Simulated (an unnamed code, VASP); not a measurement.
Two plane-wave programs on Cs

The input INCAR:

```
ALGO = Normal
EDIFF = 1E-7
ENCUT = 520
ISIF = 2
ISMEAR = 0
LASPH = T
LCHARG = F
LREAL = F
LWAVE = F
NBANDS = 10
NELM = 60
PREC = Accurate
SIGMA = 0.01
```

File KPOINTS:

```
k-points
0
Gamma
  8 8 8
```

Contents of POSCAR:

```
Cs
1.0
   -2.8840810378      2.8840810378      2.8840810378
    2.8840810378     -2.8840810378      2.8840810378
    2.8840810378      2.8840810378     -2.8840810378
Cs
1
Direct
    0.0000000000      0.0000000000      0.0000000000
```

Input for the unnamed code:

```yaml
crystal:
  lattice:
    - [-2.8840810378, 2.8840810378, 2.8840810378]
    - [2.8840810378, -2.8840810378, 2.8840810378]
    - [2.8840810378, 2.8840810378, -2.8840810378]
  atoms:
    - { symbol: Cs, position: [0.0, 0.0, 0.0] }
hamiltonian:
  xc: lda
  pseudopotentials:
    kind: paw
    paw:
      Cs: "pseudopotentials/Cs.paw"
basis:
  ecutwfc: 420
  fft_grid_basis: typed
kpoints:
  mp_grid: { grid: [8, 8, 8], shift: [0, 0, 0] }
magnetization:
  spin_polarized: false
scf:
  occupations: { method: gaussian, width: 0.01 }
  lower_state_search: "off"
output:
  stress: true
```

Alike in both runs: task single point; functional LDA; k mesh 8 × 8 × 8; occupations gaussian, width 0.01 eV; no spin polarisation.

|  | VASP | unnamed code |
| --- | --- | --- |
| version | VASP 6.6.1 | unnamed code |
| potentials or method | VASP PAW LDA potentials, release 64 (Cs_sv), cutoff 520 eV | plane waves (420 eV) with PAW, scalar-relativistic |
| valence electrons in the cell | 9 | 9 |

|  | VASP | unnamed code | unnamed code less VASP |
| --- | --- | --- | --- |
| pressure (GPa) | 0.0 | 0.0 | +0.01 |

LDA's correlation is that of Perdew and Zunger in VASP and of Perdew and Wang (1992) in the unnamed code.

Spin-orbit coupling is off throughout.

How long it took:

- unnamed code: 0.76 s of wall time on 2 threads of an Arm Neoverse V2, started by `dft run input.yaml --threads 2 --pin off --max-ram 5120MiB --backend cpu --events-out ev --progress --plain --runs-dir out`.

Each run was timed once on a shared host, so it is rough. A time includes anything else that the run computed. The unnamed code was a development build.
